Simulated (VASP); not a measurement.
# Co (P3_121) in VASP: a series of runs

Runs on Co. Level: PBEsol. Tasks: relaxation of cell and atoms, single point.

Program: VASP 6.6.1. These are calculated values, not measurements. Logs are shortened: lines on timing, memory, paths and dates and some standing lists are left out, and cuts for length are marked.

## Step 1: The cell of the first run

The structure is trigonal, space group P3_121 (No. 152). The conventional cell has a = 3.232 Å, b = 3.232 Å, c = 3.667 Å, α = 90.00°, β = 90.00°, γ = 120.00°. Within 2.3 Å of Co (site symmetry 2) lie 2 Co at 1.76 Å.

## Step 2: Relaxation of cell and atoms, PBEsol

Contents of INCAR:

```
SYSTEM = Co
PREC     = Accurate       ! precision mode
ENCUT    = 600            ! plane-wave cutoff, eV
EDIFF    = 1E-6           ! SCF threshold, eV
ISMEAR   = 0              ! smearing method
SIGMA    = 0.1            ! smearing width, eV
LREAL    = .FALSE.        ! projectors in reciprocal space
LASPH    = .TRUE.         ! aspherical terms in the spheres
NELM     = 60             ! most SCF steps
ALGO     = Normal         ! electronic algorithm
ISIF     = 3              ! what is computed and relaxed
LWAVE    = .FALSE.        ! write WAVECAR
LCHARG   = .FALSE.        ! write CHGCAR
GGA      = PS             ! functional
IBRION   = 2              ! ionic algorithm
NSW      = 90             ! ionic steps
EDIFFG   = -0.04          ! ionic threshold
```

Contents of KPOINTS:

```
regular mesh
0
G
  6 6 6
  0 0 0
```

Contents of POSCAR:

```
Co
1.0
    3.2321793139      0.0000000000      0.0000000000
   -1.6160896570      2.7991493955      0.0000000000
    0.0000000000      0.0000000000      3.6670156285
Co
3
Direct
    0.2254000000      0.0000000000      0.3333333333
    0.0000000000      0.2254000000      0.6666666667
    0.7746000000      0.7746000000      0.0000000000
```

Potentials or basis: VASP PAW PBE potentials, release 64 (Co).

Run with:

```sh
> cat potpaw_PBE.64/Co/POTCAR > POTCAR
> mpirun -np 1 vasp_std > vasp.out
```

OUTCAR:

```text
SYSTEM = Co
   PREC = Accurate
   ENCUT = 600
   EDIFF = 1E-6
   ISMEAR = 0
   LREAL = .FALSE.
   LASPH = .TRUE.
   NELM = 60
   ISIF = 3
   GGA = PS
   IBRION = 2
   NSW = 90
   EDIFFG = -0.04

 ion  position               nearest neighbor table
   1  0.225  0.000  0.333-   3 1.76   2 1.76   3 2.54   3 2.54   2 2.54   2 2.54   2 2.75   3 2.75

   2  0.000  0.225  0.667-   3 1.76   1 1.76   3 2.54   3 2.54   1 2.54   1 2.54   1 2.75   3 2.75

   3  0.775  0.775  0.000-   1 1.76   2 1.76   2 2.54   1 2.54   1 2.54   2 2.54   1 2.75   2 2.75

  LATTYP: Found a hexagonal cell.
 ALAT       =     3.2321793139
 C/A-ratio  =     1.1345334749

  Lattice vectors:

 A1 = (   3.2321793139,   0.0000000000,   0.0000000000)
 A2 = (  -1.6160896570,   2.7991493955,   0.0000000000)
 A3 = (   0.0000000000,   0.0000000000,   3.6670156285)

Analysis of symmetry for initial positions (statically):
=====================================================================
 Subroutine PRICEL returns:
 Original cell was already a primitive cell.

 Routine SETGRP: Setting up the symmetry group for a
 hexagonal supercell.

 Subroutine GETGRP returns: Found  6 space group operations
 (whereof  2 operations were pure point group operations)
 out of a pool of 24 trial point group operations.

The static configuration has the point symmetry C_2 .
 The point group associated with its full space group is D_3 .

Analysis of symmetry for dynamics (positions and initial velocities):
=====================================================================
 Subroutine PRICEL returns:
 Original cell was already a primitive cell.

 Routine SETGRP: Setting up the symmetry group for a
 hexagonal supercell.

 Subroutine GETGRP returns: Found  6 space group operations
 (whereof  2 operations were pure point group operations)
 out of a pool of 24 trial point group operations.

The dynamic configuration has the point symmetry C_2 .
 The point group associated with its full space group is D_3 .

 Subroutine INISYM returns: Found  6 space group operations
 (whereof  2 operations are pure point group operations),
 and found     1 'primitive' translations

----------------------------------------------------------------------------------------

                                     Primitive cell

  volume of cell :      33.1768

  direct lattice vectors                    reciprocal lattice vectors
     3.232179314  0.000000000  0.000000000     0.309388775  0.178625693  0.000000000
    -1.616089657  2.799149396  0.000000000     0.000000000  0.357251386  0.000000000
     0.000000000  0.000000000  3.667015629     0.000000000  0.000000000  0.272701319

  length of vectors
     3.232179314  3.232179314  3.667015629     0.357251386  0.357251386  0.272701319

  position of ions in fractional coordinates (direct lattice)
     0.225400000  0.000000000  0.333333333
     0.000000000  0.225400000  0.666666667
     0.774600000  0.774600000  0.000000000

  ion indices of the primitive-cell ions
   primitive index   ion index
                 1           1
                 2           2
                 3           3

----------------------------------------------------------------------------------------

 KPOINTS: regular mesh

Automatic generation of k-mesh.
 Grid dimensions read from file:
 generate k-points for:    6    6    6

 Generating k-lattice:

  Cartesian coordinates                     Fractional coordinates (reciprocal lattice)
     0.051564796  0.029770949  0.000000000     0.166666667  0.000000000  0.000000000
     0.000000000  0.059541898  0.000000000     0.000000000  0.166666667  0.000000000
     0.000000000  0.000000000  0.045450220     0.000000000  0.000000000  0.166666667

  Length of vectors
     0.059541898  0.059541898  0.045450220

  Shift w.r.t. Gamma in fractional coordinates (k-lattice)
     0.000000000  0.000000000  0.000000000

 Subroutine IBZKPT returns following result:
 ===========================================

 Found     34 irreducible k-points:

 Following reciprocal coordinates:
            Coordinates               Weight
  0.000000  0.000000  0.000000      1.000000
  0.166667  0.000000  0.000000      6.000000
  0.333333  0.000000  0.000000      6.000000
  0.500000  0.000000  0.000000      3.000000
  0.166667  0.166667  0.000000      6.000000
  0.333333  0.166667  0.000000     12.000000
[... 16 lines left out ...]
  0.500000  0.000000  0.333333      6.000000
  0.166667  0.166667  0.333333     12.000000
 [... further k-points ...]
   k-points           NKPTS =     34   k-points in BZ     NKDIM =     34   number of bands    NBANDS=     17
   number of dos      NEDOS =    301   number of ions     NIONS =      3
   total plane-waves  NPLWV =  23520
   dimension x,y,z NGX =    28 NGY =   28 NGZ =   30
   dimension x,y,z NGXF=    56 NGYF=   56 NGZF=   60
   ions per type =               3
   NGX,Y,Z   is equivalent  to a cutoff of  14.40, 14.40, 13.60 a.u.
   NGXF,Y,Z  is equivalent  to a cutoff of  28.80, 28.80, 27.20 a.u.
 SYSTEM =  Co
   PREC   = accura    normal or accurate (medium, high low for compatibility)
   ISTART =      0    job   : 0-new  1-cont  2-samecut
   ICHARG =      2    charge: 1-file 2-atom 10-const
   ISPIN  =      1    spin polarized calculation?
   LNONCOLLINEAR =      F non collinear calculations
   LSORBIT =      F    spin-orbit coupling
   LASPH  =      T    aspherical Exc in radial PAW
   ENCUT  =  600.0 eV  44.10 Ry    6.64 a.u.   6.46  6.46  7.32*2*pi/ulx,y,z
   NELM   =     60;   NELMIN=  2; NELMDL= -5     # of ELM steps
   EDIFF  = 0.1E-05   stopping-criterion for ELM
   LREAL  =      F    real-space projection
   EDIFFG = -.4E-01   stopping-criterion for IOM
   NSW    =     90    number of steps for IOM
   IBRION =      2    ionic relax: 0-MD 1-quasi-New 2-CG
   NFREE  =      1    steps in history (QN), initial steepest desc. (CG)
   ISIF   =      3    stress and relaxation
   ISYM   =      2    0-nonsym 1-usesym 2-fastsym
   POTIM  = 0.5000    time-step for ionic-motion
   TEBEG  =    0.0;   TEEND  =   0.0 temperature during run
   PSTRESS=    0.0 pullay stress
   NELECT =      27.0000    total number of electrons
   NUPDOWN=      -1.0000    fix difference up-down
   EMIN   =  10.00;   EMAX   =-10.00  energy-range for DOS
   EFERMI =   0.00;   METHOD = LEGACY
   ISMEAR =     0;   SIGMA  =   0.10  broadening in eV -4-tet -1-fermi 0-gaus
   EFERMI_NEDOS =   21; number of points for ismear=-14 and -15
   IALGO  =     38    algorithm
   IMIX   =      4    mixing-type and parameters
     AMIX     =   0.40;   BMIX     =  1.00
     AMIX_MAG =   1.60;   BMIX_MAG =  1.00
  volume/ion in A,a.u.               =      11.06        74.63
  Fermi-wavevector in a.u.,A,eV,Ry     =   1.528450  2.888352 31.785391  2.336160
  Thomas-Fermi vector in A             =   2.636207
   LORBIT       =      0    0 simple, 1 ext, 2 COOP (PROOUT), +10 PAW based schemes
   GGA     = PS    functional components
   LHFCALC =     F    Hartree Fock is set to
   AEXX    =    0.0000 exact exchange contribution
   IVDW    =     0    specifies the selected vdW correction
   LEPSILON=     F    determine dielectric tensor
   LRPA    =     F    only Hartree local field effects (RPA)
 conjugate gradient relaxation of ions
 non-spin polarized calculation
 Gauss-broadening in eV      SIGMA  =   0.10
  energy-cutoff  :      600.00
  volume of cell :       33.18
 maximum number of plane-waves:      1125
 NGX is ok and might be reduce to    28
   NGX = 13   NGY = 13   NGZ = 15

--------------------------------------- Ionic step        1  -------------------------------------------

 number of electron      27.0000006 magnetization

 Free energy of the ion-electron system (eV)
  ---------------------------------------------------
  ext. energy  EPLUGINS =         0.00000000
  ---------------------------------------------------
  free energy    TOTEN  =       -16.45011659 eV

  energy without entropy =      -16.42314504  energy(sigma->0) =      -16.43663081

 E-fermi :  10.1005     XC(G=0): -13.2344

 val. band max:       10.0859827178   @ k =   0.1667   0.1667   0.0000
 cond. band min:      10.1027254815   @ k =   0.0000   0.3333   0.1667
 fundamental gap:      0.0167427637
 Fermi energy:        10.1004702310

 k-point     1 :       0.0000    0.0000    0.0000
  band No.  band energies     occupation
      1       1.4275      2.00000
      2       4.3984      2.00000
      3       4.3984      2.00000
      4       5.1927      2.00000
      5       5.1927      2.00000
      6       5.2102      2.00000
[... 457 lines left out ...]
      4       5.1713      2.00000
      5       5.6416      2.00000
      6       6.1244      2.00000
[... 9 lines left out ...]
     16      10.9242      0.00000
     17      11.5564      0.00000

 [... further k-points ...]
[... 5 lines left out ...]
  --------------------------------------------------------------------------------------
  -------------------------------------------------------------------------------------
  Total        6.9668523      6.9668523     20.2588835     -0.0000000     -0.0000000      0.0000000
  in kB      336.4440887    336.4440887    978.3444922     -0.0000000     -0.0000000      0.0000000
  external PRESSURE =     550.4108899 kB  Pullay stress =       0.0000000 kB
[... 92 lines left out ...]
  FREE ENERGIE OF THE ION-ELECTRON SYSTEM (eV)
  ---------------------------------------------------
  free  energy   TOTEN  =       -17.7555956825 eV

  energy  without entropy=      -17.6820415056  energy(sigma->0) =      -17.71881859

[... ionic steps 4 to 10 ...]

--------------------------------------- Ionic step       11  -------------------------------------------

 number of electron      26.9999986 magnetization

------------------------ aborting loop because EDIFF is reached ----------------------------------------
[... 69 lines left out ...]
--------------------------------------- Ionic step       13  -------------------------------------------

 number of electron      26.9999994 magnetization

 Free energy of the ion-electron system (eV)
  ---------------------------------------------------
  ext. energy  EPLUGINS =         0.00000000
  ---------------------------------------------------
  free energy    TOTEN  =       -20.09242324 eV

  energy without entropy =      -20.04833850  energy(sigma->0) =      -20.07038087

 E-fermi :   9.4907     XC(G=0): -13.2587

 val. band max:        9.4725843244   @ k =   0.3333   0.1667   0.5000
 cond. band min:       9.4928261558   @ k =   0.0000   0.0000   0.3333
 fundamental gap:      0.0202418314
 Fermi energy:         9.4907211210

 k-point     1 :       0.0000    0.0000    0.0000
  band No.  band energies     occupation
      1       0.9487      2.00000
      2       5.6861      2.00000
      3       5.6861      2.00000
      4       5.7722      2.00000
      5       5.7722      2.00000
      6       7.1358      2.00000
[... 457 lines left out ...]
      4       6.2295      2.00000
      5       6.5138      2.00000
      6       6.9012      2.00000
[... 9 lines left out ...]
     16      10.2413      0.00000
     17      10.4448      0.00000

 [... further k-points ...]
[... 5 lines left out ...]
  --------------------------------------------------------------------------------------
  -------------------------------------------------------------------------------------
  Total       -0.0462298     -0.0462298      0.0910079      0.0000000      0.0000000     -0.0000000
  in kB       -2.1881087     -2.1881087      4.3075104      0.0000000      0.0000000     -0.0000000
  external PRESSURE =      -0.0229023 kB  Pullay stress =       0.0000000 kB
[... 18 lines left out ...]
  FREE ENERGIE OF THE ION-ELECTRON SYSTEM (eV)
  ---------------------------------------------------
  free  energy   TOTEN  =       -20.0924232433 eV

  energy  without entropy=      -20.0483384980  energy(sigma->0) =      -20.07038087

 reached required accuracy - stopping structural energy minimisation
```

Run time: 6.1 min. Hardware: 1 thread of Intel Xeon 8259CL, shared host; peak memory 0.18 GiB.

What came out:

* Free energy: -20.0924 eV
* Relaxed volume: 11.28 Å³/atom
* Relaxed cell: a = 3.119 Å, b = 3.119 Å, c = 4.018 Å, α = 90.00°, β = 90.00°, γ = 120.00°
* Space group after relaxing (to 0.1 Å): R-3m (No. 166)
* Energy gained by relaxing: 1214.1 meV/atom
* Ionic steps: 13
* Pressure after relaxing: 0.0 GPa
* Largest force after relaxing: 0.005 eV/Å
* Band gap on the k mesh: zero (an odd number of electrons rules out a gap without spin polarisation)

Forces on the atoms (eV/Å):
```
Co   0.005  0.000  0.000
Co  -0.002  0.004  0.000
Co  -0.002 -0.004  0.000
```

Stress tensor (GPa, compression positive):
```
-0.22  0.00  0.00
 0.00 -0.22  0.00
 0.00  0.00  0.43
```

The path:
```
step  energy change (eV)  largest force (eV/Å)  pressure (GPa)  volume (Å³)
   1              0.0000                9.8399           55.04        33.18
   2             -0.4215                0.4490          -32.30        54.39
   3             -1.3055                0.1251          -32.61        49.69
   4             -2.0218                0.0303          -31.29        46.13
   5             -2.9961                0.9807          -16.20        39.35
   6             -2.9949                1.3458          -12.24        38.57
   7             -3.0008                1.1676          -14.22        38.93
   8             -3.4596                1.1277            1.60        34.23
   9             -3.4827                1.0595            8.79        32.99
  10             -3.6309                0.1036            4.50        33.18
  11             -3.6342                0.0339            4.02        33.23
  12             -3.6344                0.0375           -3.72        34.48
  13             -3.6423                0.0048            0.00        33.85
```

Final structure:
```
Co
1.0
     3.11899    0.00000    0.00000
    -1.55949    2.70112    0.00000
     0.00000    0.00000    4.01795
Co
3
Direct
  0.33309 0.00000 0.33333
  0.00000 0.33309 0.66667
  0.66691 0.66691 0.00000
```

Caveat: the k points lie up to 0.39 Å⁻¹ apart in the final cell, too coarse for converged energies and pressures of a metal; the PAW data sets were made with another functional, which shifts forces and pressure a little; the run has no spin polarisation.

## Step 3: Single point, PBEsol, collinear spin, ferromagnetic start

Contents of INCAR:

```
  PREC = Accurate
  ENCUT = 520
  EDIFF = 1E-7
  ISMEAR = 0
  SIGMA = 0.1
  LREAL = F
  LASPH = T
  NELM = 150
  ALGO = Normal
  ISIF = 2
  LWAVE = F
  LCHARG = T
  ISPIN = 2
  MAGMOM = 3 3 3
  LORBIT = 11
  LMAXMIX = 4
  GGA = PS
  LELF = T
  LVHAR = T
  NBANDS = 24
```

Contents of KPOINTS:

```
regular mesh
0
Gamma
  6 6 6
```

POSCAR is that of step 2.

Potentials or basis: VASP PAW PBE potentials, release 64 (Co).

Run with:

```sh
> cat potpaw_PBE.64/Co/POTCAR > POTCAR
> mpirun -np 1 vasp_std > vasp.out
```

Wall time 2.1 min (1 thread of Intel Xeon 8259CL, shared host); peak memory 0.18 GiB.

Results (log left out):

```yaml
Free_energy: -16.4491 eV
Pressure: 55.1 GPa
Largest_force: 9.844 eV/Å
Net_moment: 0.00 μB per cell
Valence_electrons_inside_the_program's_atomic_spheres: Co 8.81
```

Forces on the atoms (eV/Å):
```
Co   9.844  0.000  0.000
Co  -4.922  8.525  0.000
Co  -4.922 -8.525  0.000
```

Stress tensor (GPa, compression positive):
```
33.73  0.00  0.00
 0.00 33.73  0.00
 0.00  0.00 97.94
```

Levels at points of the mesh, in eV from the Fermi level:
Spin up:
```csv
k point,band 10,band 11,band 12,band 13,band 14,band 15,band 16,band 17
"(0.00, 0.00, 0.00)",-1.99,-1.16,-1.16,0.39,0.39,0.68,0.79,5.29
"(0.50, 0.00, 0.00)",-1.49,-1.23,-1.01,-0.63,-0.27,-0.09,0.98,1.13
"(0.00, 0.00, 0.50)",-2.09,-1.24,-1.24,0.06,0.06,0.56,1.26,1.26
"(0.50, 0.00, 0.50)",-1.67,-1.16,-1.13,-0.49,-0.26,0.44,0.45,1.53
```
Spin down:
| k point | band 11 | band 12 | band 13 | band 14 | band 15 | band 16 |
| --- | --- | --- | --- | --- | --- | --- |
| (0.00, 0.00, 0.00) | -1.16 | -1.16 | 0.39 | 0.39 | 0.68 | 0.79 |
| (0.50, 0.00, 0.00) | -1.23 | -1.01 | -0.63 | -0.27 | -0.09 | 0.98 |
| (0.00, 0.00, 0.50) | -1.24 | -1.24 | 0.06 | 0.06 | 0.56 | 1.26 |
| (0.50, 0.00, 0.50) | -1.16 | -1.13 | -0.49 | -0.26 | 0.44 | 0.45 |

Caveat: the k points lie up to 0.37 Å⁻¹ apart; atoms lie so close that the PAW spheres overlap strongly, which falsifies energies and pressures; the PAW data sets were made with another functional, which shifts forces and pressure a little.
